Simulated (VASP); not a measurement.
# Fe (Im-3m) in VASP: a series of runs

Runs on Fe. Level: PBE. Tasks: single point.

Everything below comes from runs of VASP 6.6.1. Logs are shortened: lines on timing, memory, paths and dates and some standing lists are left out, and cuts for length are marked.

## (1) The cell of the first run

It takes space group Im-3m (No. 229, cubic). The conventional cell has a = 2.924 Å, b = 2.924 Å, c = 2.924 Å, α = 90.00°, β = 90.00°, γ = 90.00°. Fe (site symmetry m-3m) has 14 Fe at 2.53 to 2.92 Å within 3.3 Å.

## (2) Single point, PBE, collinear spin, ferromagnetic start

File INCAR:

```
SYSTEM = Fe
  PREC = Accurate
  ENCUT = 600
  EDIFF = 1E-6
  ISMEAR = -1
  SIGMA = 0.15
  LREAL = .False.
  LASPH = .True.
  NELM = 200
  ALGO = Normal
  ISIF = 2
  LWAVE = .False.
  LCHARG = .True.
  ISPIN = 2
  MAGMOM = 3.5
  LORBIT = 11
  LMAXMIX = 4
  GGA = PE
  LELF = .True.
  LVHAR = .True.
  NBANDS = 14
  GGA_COMPAT = .False.
```

File KPOINTS:

```
regular mesh
0
Gamma
  13 13 13
  0 0 0
```

File POSCAR:

```
Fe
1.0
   -1.4619890197      1.4619890197      1.4619890197
    1.4619890197     -1.4619890197      1.4619890197
    1.4619890197      1.4619890197     -1.4619890197
Fe
1
Direct
    0.0000000000      0.0000000000      0.0000000000
```

Potentials or basis: VASP PAW PBE potentials, release 64 (Fe).

On the command line:

```sh
> cat potpaw_PBE.64/Fe/POTCAR > POTCAR
> mpirun -np 1 vasp_std > vasp.out
```

OUTCAR:

```text
SYSTEM = Fe
   PREC = Accurate
   ENCUT = 600
   EDIFF = 1E-6
   ISMEAR = -1
   LREAL = .False.
   LASPH = .True.
   NELM = 200
   ISIF = 2
   ISPIN = 2
   LORBIT = 11
   GGA = PE

 ion  position               nearest neighbor table
   1  0.000  0.000  0.000-

  LATTYP: Found a body centered cubic cell.
 ALAT       =     2.9239780394

  Lattice vectors:

 A1 = (  -1.4619890197,   1.4619890197,   1.4619890197)
 A2 = (   1.4619890197,  -1.4619890197,   1.4619890197)
 A3 = (   1.4619890197,   1.4619890197,  -1.4619890197)

Analysis of symmetry for initial positions (statically):
=====================================================================
 Subroutine PRICEL returns:
 Original cell was already a primitive cell.

 Routine SETGRP: Setting up the symmetry group for a
 body centered cubic supercell.

 Subroutine GETGRP returns: Found 48 space group operations
 (whereof 48 operations were pure point group operations)
 out of a pool of 48 trial point group operations.

The static configuration has the point symmetry O_h .

Analysis of symmetry for dynamics (positions and initial velocities):
=====================================================================
 Subroutine PRICEL returns:
 Original cell was already a primitive cell.

 Routine SETGRP: Setting up the symmetry group for a
 body centered cubic supercell.

 Subroutine GETGRP returns: Found 48 space group operations
 (whereof 48 operations were pure point group operations)
 out of a pool of 48 trial point group operations.

The dynamic configuration has the point symmetry O_h .

Analysis of structural, dynamic, and magnetic symmetry:
=====================================================================
 Subroutine PRICEL returns:
 Original cell was already a primitive cell.

 Routine SETGRP: Setting up the symmetry group for a
 body centered cubic supercell.

 Subroutine GETGRP returns: Found 48 space group operations
 (whereof 48 operations were pure point group operations)
 out of a pool of 48 trial point group operations.

The overall configuration has the point symmetry O_h .

 Subroutine INISYM returns: Found 48 space group operations
 (whereof 48 operations are pure point group operations),
 and found     1 'primitive' translations

----------------------------------------------------------------------------------------

                                     Primitive cell

  volume of cell :      12.4995

  direct lattice vectors                    reciprocal lattice vectors
    -1.461989020  1.461989020  1.461989020     0.000000000  0.341999833  0.341999833
     1.461989020 -1.461989020  1.461989020     0.341999833  0.000000000  0.341999833
     1.461989020  1.461989020 -1.461989020     0.341999833  0.341999833  0.000000000

  length of vectors
     2.532239262  2.532239262  2.532239262     0.483660802  0.483660802  0.483660802

  position of ions in fractional coordinates (direct lattice)
     0.000000000  0.000000000  0.000000000

  ion indices of the primitive-cell ions
   primitive index   ion index
                 1           1

----------------------------------------------------------------------------------------

 KPOINTS: regular mesh

Automatic generation of k-mesh.
 Grid dimensions read from file:
 generate k-points for:   13   13   13

 Generating k-lattice:

  Cartesian coordinates                     Fractional coordinates (reciprocal lattice)
     0.000000000  0.026307679  0.026307679     0.076923077  0.000000000  0.000000000
     0.026307679  0.000000000  0.026307679     0.000000000  0.076923077  0.000000000
     0.026307679  0.026307679  0.000000000     0.000000000  0.000000000  0.076923077

  Length of vectors
     0.037204677  0.037204677  0.037204677

  Shift w.r.t. Gamma in fractional coordinates (k-lattice)
     0.000000000  0.000000000  0.000000000

 Subroutine IBZKPT returns following result:
 ===========================================

 Found     84 irreducible k-points:

 Following reciprocal coordinates:
            Coordinates               Weight
  0.000000  0.000000  0.000000      1.000000
  0.076923  0.000000  0.000000     12.000000
  0.153846  0.000000  0.000000     12.000000
  0.230769  0.000000  0.000000     12.000000
  0.307692  0.000000  0.000000     12.000000
  0.384615  0.000000  0.000000     12.000000
[... 16 lines left out ...]
  0.153846  0.076923  0.076923     24.000000
  0.230769  0.076923  0.076923     24.000000
 [... further k-points ...]
   k-points           NKPTS =     84   k-points in BZ     NKDIM =     84   number of bands    NBANDS=     14
   number of dos      NEDOS =    301   number of ions     NIONS =      1
   total plane-waves  NPLWV =   8000
   dimension x,y,z NGX =    20 NGY =   20 NGZ =   20
   dimension x,y,z NGXF=    40 NGYF=   40 NGZF=   40
   ions per type =               1
   NGX,Y,Z   is equivalent  to a cutoff of  13.13, 13.13, 13.13 a.u.
   NGXF,Y,Z  is equivalent  to a cutoff of  26.26, 26.26, 26.26 a.u.
 SYSTEM =  Fe
   PREC   = accura    normal or accurate (medium, high low for compatibility)
   ISTART =      0    job   : 0-new  1-cont  2-samecut
   ICHARG =      2    charge: 1-file 2-atom 10-const
   ISPIN  =      2    spin polarized calculation?
   LNONCOLLINEAR =      F non collinear calculations
   LSORBIT =      F    spin-orbit coupling
   LASPH  =      T    aspherical Exc in radial PAW
   ENCUT  =  600.0 eV  44.10 Ry    6.64 a.u.   5.06  5.06  5.06*2*pi/ulx,y,z
   NELM   =    200;   NELMIN=  2; NELMDL= -5     # of ELM steps
   EDIFF  = 0.1E-05   stopping-criterion for ELM
   LREAL  =      F    real-space projection
   EDIFFG = 0.1E-04   stopping-criterion for IOM
   NSW    =      0    number of steps for IOM
   IBRION =     -1    ionic relax: 0-MD 1-quasi-New 2-CG
   NFREE  =      0    steps in history (QN), initial steepest desc. (CG)
   ISIF   =      2    stress and relaxation
   ISYM   =      2    0-nonsym 1-usesym 2-fastsym
   POTIM  = 0.5000    time-step for ionic-motion
   TEBEG  =    0.0;   TEEND  =   0.0 temperature during run
   PSTRESS=    0.0 pullay stress
   NELECT =       8.0000    total number of electrons
   NUPDOWN=      -1.0000    fix difference up-down
   EMIN   =  10.00;   EMAX   =-10.00  energy-range for DOS
   EFERMI =   0.00;   METHOD = LEGACY
   ISMEAR =    -1;   SIGMA  =   0.15  broadening in eV -4-tet -1-fermi 0-gaus
   EFERMI_NEDOS =   21; number of points for ismear=-14 and -15
   IALGO  =     38    algorithm
   IMIX   =      4    mixing-type and parameters
     AMIX     =   0.40;   BMIX     =  1.00
     AMIX_MAG =   1.60;   BMIX_MAG =  1.00
  volume/ion in A,a.u.               =      12.50        84.35
  Fermi-wavevector in a.u.,A,eV,Ry     =   1.410828  2.666078 27.081519  1.990435
  Thomas-Fermi vector in A             =   2.532742
   LORBIT       =     11    0 simple, 1 ext, 2 COOP (PROOUT), +10 PAW based schemes
   GGA     = PE    functional components
   LHFCALC =     F    Hartree Fock is set to
   AEXX    =    0.0000 exact exchange contribution
   IVDW    =     0    specifies the selected vdW correction
   LEPSILON=     F    determine dielectric tensor
   LRPA    =     F    only Hartree local field effects (RPA)
 spin polarized calculation
  energy-cutoff  :      600.00
  volume of cell :       12.50
 maximum number of plane-waves:       429
   NGX = 11   NGY = 11   NGZ = 11

 number of electron       7.9999996 magnetization       2.4208473

 Free energy of the ion-electron system (eV)
  ---------------------------------------------------
  ext. energy  EPLUGINS =         0.00000000
  ---------------------------------------------------
  free energy    TOTEN  =        -8.22662295 eV

  energy without entropy =       -8.14512343  energy(sigma->0) =       -8.18587319

 E-fermi :   4.9397     XC(G=0): -12.5792

 val. band max:        4.9313333922   @ k =  -0.4615   0.4615   0.1538
 cond. band min:       4.9635429377   @ k =  -0.4615   0.4615   0.2308
 fundamental gap:      0.0322095455
 Fermi energy:         4.9396958853

 spin component 1

 k-point     1 :       0.0000    0.0000    0.0000
  band No.  band energies     occupation
      1      -2.9960      1.00000
      2       2.7041      1.00000
      3       2.7041      1.00000
      4       2.7041      1.00000
      5       3.7746      0.99958
      6       3.7746      0.99958
      7      28.9786      0.00000
      8      28.9786      0.00000
      9      28.9786      0.00000
     10      33.4828      0.00000
     11      33.4828      0.00000
     12      35.1548      0.00000
     13      35.1548      0.00000
     14      35.1549      0.00000
[... 375 lines left out ...]
 k-point    24 :       0.2308    0.0769    0.0769
  band No.  band energies     occupation
      1       0.2286      1.00000
      2       1.9988      1.00000
      3       2.3583      1.00000
      4       3.7291      0.99969
      5       3.8612      0.99925
      6       4.8407      0.65929
      7      17.3555      0.00000
      8      21.4077      0.00000
      9      22.7993      0.00000
     10      30.4169      0.00000
     11      33.8297      0.00000
     12      36.1729      0.00000
     13      37.9529      0.00000
     14      41.0820      0.00000

 [... further k-points ...]

 spin component 2

 k-point     1 :       0.0000    0.0000    0.0000
  band No.  band energies     occupation
      1      -2.8331      1.00000
      2       4.8753      0.60577
      3       4.8754      0.60560
      4       4.8754      0.60558
      5       6.6767      0.00001
      6       6.6769      0.00001
      7      28.6791      0.00000
      8      28.6791      0.00000
      9      28.6791      0.00000
     10      33.6208      0.00000
     11      33.6208      0.00000
     12      35.9726      0.00000
     13      35.9726      0.00000
     14      35.9726      0.00000
[... 375 lines left out ...]
 k-point    24 :       0.2308    0.0769    0.0769
  band No.  band energies     occupation
      1       0.6872      1.00000
      2       3.9762      0.99838
      3       4.1535      0.99474
      4       6.5059      0.00003
      5       6.7857      0.00000
      6       7.0644      0.00000
      7      18.1367      0.00000
      8      21.7965      0.00000
      9      23.5412      0.00000
     10      30.4331      0.00000
     11      34.4170      0.00000
     12      36.4243      0.00000
     13      38.2548      0.00000
     14      41.5777      0.00000

 [... further k-points ...]
[... 5 lines left out ...]
  --------------------------------------------------------------------------------------
  -------------------------------------------------------------------------------------
  Total       -0.9618127     -0.9618127     -0.9618127      0.0000000     -0.0000000     -0.0000000
  in kB     -123.2845863   -123.2845863   -123.2845863      0.0000000     -0.0000000     -0.0000000
  external PRESSURE =    -123.2845863 kB  Pullay stress =       0.0000000 kB

 VOLUME and BASIS-vectors are now :
 -----------------------------------------------------------------------------
  energy-cutoff  :      600.00
  volume of cell :       12.50
      direct lattice vectors                 reciprocal lattice vectors
    -1.461989020  1.461989020  1.461989020     0.000000000  0.341999833  0.341999833
     1.461989020 -1.461989020  1.461989020     0.341999833  0.000000000  0.341999833
     1.461989020  1.461989020 -1.461989020     0.341999833  0.341999833  0.000000000

 POSITION                                       TOTAL-FORCE (eV/Angst)
 -----------------------------------------------------------------------------------
      0.00000      0.00000      0.00000         0.000000     -0.000000     -0.000000
 -----------------------------------------------------------------------------------
    total drift:                                0.000000     -0.000000      0.000000

  FREE ENERGIE OF THE ION-ELECTRON SYSTEM (eV)
  ---------------------------------------------------
  free  energy   TOTEN  =        -8.2266229530 eV

  energy  without entropy=       -8.1451234320  energy(sigma->0) =       -8.18587319

 total charge

# of ion       s       p       d       tot
------------------------------------------
    1        0.450   0.462   6.176   7.088

 magnetization (x)

# of ion       s       p       d       tot
------------------------------------------
    1       -0.013  -0.053   2.501   2.434
```

It took 31 s on 1 thread of Intel Xeon 8481C, shared host; peak memory 0.15 GiB.

Results:

* Free energy: -8.2266 eV
* Pressure: -12.3 GPa
* Net moment: 2.42 μB per cell
* Site moments: Fe +2.43 μB
* Valence electrons inside the program's atomic spheres: Fe 7.09

Levels at points of the mesh, in eV from the Fermi level:
Spin up:
```csv
k point,band 3,band 4,band 5,band 6,band 7,band 8
"(0.00, 0.00, 0.00)",-2.24,-2.24,-1.17,-1.17,24.04,24.04
```
Spin down:
```tsv
k point	band 1	band 2	band 3	band 4	band 5	band 6	band 7	band 8
(0.00, 0.00, 0.00)	-7.77	-0.06	-0.06	-0.06	1.74	1.74	23.74	23.74
```

Caveat: the cell stands under tension.

## (3) Single point, PBE, collinear spin, ferromagnetic start

This run uses another cell than the first one, of 11.78 Å³/atom.

File INCAR:

```
PREC = Accurate
ENCUT = 600
EDIFF = 1E-6
ISMEAR = -1
SIGMA = 0.15
LREAL = F
LASPH = T
NELM = 200
ALGO = Normal
ISIF = 2
LWAVE = F
LCHARG = F
ISPIN = 2
MAGMOM = 3.5
LORBIT = 11
LMAXMIX = 4
GGA = PE
NBANDS = 14
GGA_COMPAT = F
```

File KPOINTS:

```
regular mesh
0
Gamma
  13 13 13
```

File POSCAR:

```
Fe
1.0
   -1.4333151444      1.4333151444      1.4333151444
    1.4333151444     -1.4333151444      1.4333151444
    1.4333151444      1.4333151444     -1.4333151444
Fe
1
Direct
    0.0000000000      0.0000000000      0.0000000000
```

Potentials or basis: VASP PAW PBE potentials, release 64 (Fe).

On the command line:

```sh
> cat potpaw_PBE.64/Fe/POTCAR > POTCAR
> mpirun -np 1 vasp_std > vasp.out
```

Wall time 40 s (1 thread of Intel Xeon 8481C, shared host); peak memory 0.15 GiB.

The run converged. Its results:

```yaml
Free_energy: -8.2687 eV
Pressure: -6.0 GPa
Net_moment: 2.24 μB per cell
Site_moments: Fe +2.24 μB
Valence_electrons_inside_the_program's_atomic_spheres: Fe 7.20
```

Levels at points of the mesh, in eV from the Fermi level:
Spin up:
```csv
k point,band 1,band 2,band 3,band 4,band 5,band 6,band 7,band 8,band 9,band 10
"(0.00, 0.00, 0.00)",-8.24,-2.26,-2.26,-2.26,-1.12,-1.12,24.65,24.65,24.65,29.50
```
Spin down:
```tsv
k point	band 1	band 2	band 3	band 4	band 5	band 6	band 7
(0.00, 0.00, 0.00)	-8.08	-0.30	-0.30	-0.30	1.67	1.67	24.38
```

Caveat: the cell stands under tension.

## (4) Single point, PBE, collinear spin, ferromagnetic start

This run uses another cell than the first one, of 11.30 Å³/atom.

File INCAR:

```
SYSTEM = Fe
PREC = Accurate ; ENCUT = 600
EDIFF = 1E-6 ; ISMEAR = -1
SIGMA = 0.15 ; LREAL = .False.
LASPH = .True. ; NELM = 200
ALGO = Normal ; ISIF = 2
LWAVE = .False. ; LCHARG = .False.
ISPIN = 2 ; MAGMOM = 3.5
LORBIT = 11 ; LMAXMIX = 4
GGA = PE ; NBANDS = 14
GGA_COMPAT = .False.
```

File KPOINTS:

```
Automatic mesh
0
Gamma
  13 13 13
  0 0 0
```

File POSCAR:

```
Fe
1.0
   -1.4135427549      1.4135427549      1.4135427549
    1.4135427549     -1.4135427549      1.4135427549
    1.4135427549      1.4135427549     -1.4135427549
Fe
1
Direct
    0.0000000000      0.0000000000      0.0000000000
```

On the command line:

```sh
> cat potpaw_PBE.64/Fe/POTCAR > POTCAR
> mpirun -np 1 vasp_std > vasp.out
```

It took 35 s on 1 thread of Intel Xeon 8481C, shared host; peak memory 0.15 GiB.

It converged, with:

```yaml
Free_energy: -8.2770 eV
Pressure: 0.8 GPa
Net_moment: 2.15 μB per cell
Site_moments: Fe +2.15 μB
Valence_electrons_inside_the_program's_atomic_spheres: Fe 7.28
```

Levels at points of the mesh, in eV from the Fermi level:
Spin up:
| k point | band 3 | band 4 | band 5 | band 6 | band 7 | band 8 |
| --- | --- | --- | --- | --- | --- | --- |
| (0.00, 0.00, 0.00) | -2.33 | -2.33 | -1.11 | -1.11 | 25.04 | 25.04 |
Spin down:
```csv
k point,band 1,band 2,band 3,band 4,band 5,band 6,band 7,band 8
"(0.00, 0.00, 0.00)",-8.33,-0.47,-0.47,-0.47,1.61,1.61,24.80,24.80
```

## (5) Summary

```csv
cell,gap on the mesh (eV),pressure (GPa),moment (μB)
"a = 2.532 Å, angles 109.5°, 1 atom",none,-12.3,2.42
"a = 2.483 Å, angles 109.5°, 1 atom",none,-6.0,2.24
"a = 2.448 Å, angles 109.5°, 1 atom",none,0.8,2.15
```

Alike in all rows: task single point; level PBE; potentials or basis VASP PAW PBE potentials, release 64 (Fe); spin collinear, ferromagnetic start; k mesh 13 × 13 × 13; cutoff (eV) 600; smearing fermi-dirac 0.15 eV.

Caveats: the cell stands under tension (at least some runs).

Total energies depend on the potentials used, so only differences within one code and one set of settings carry meaning.

The gap in the log of VASP goes by the Fermi energy; the results here count the filled bands.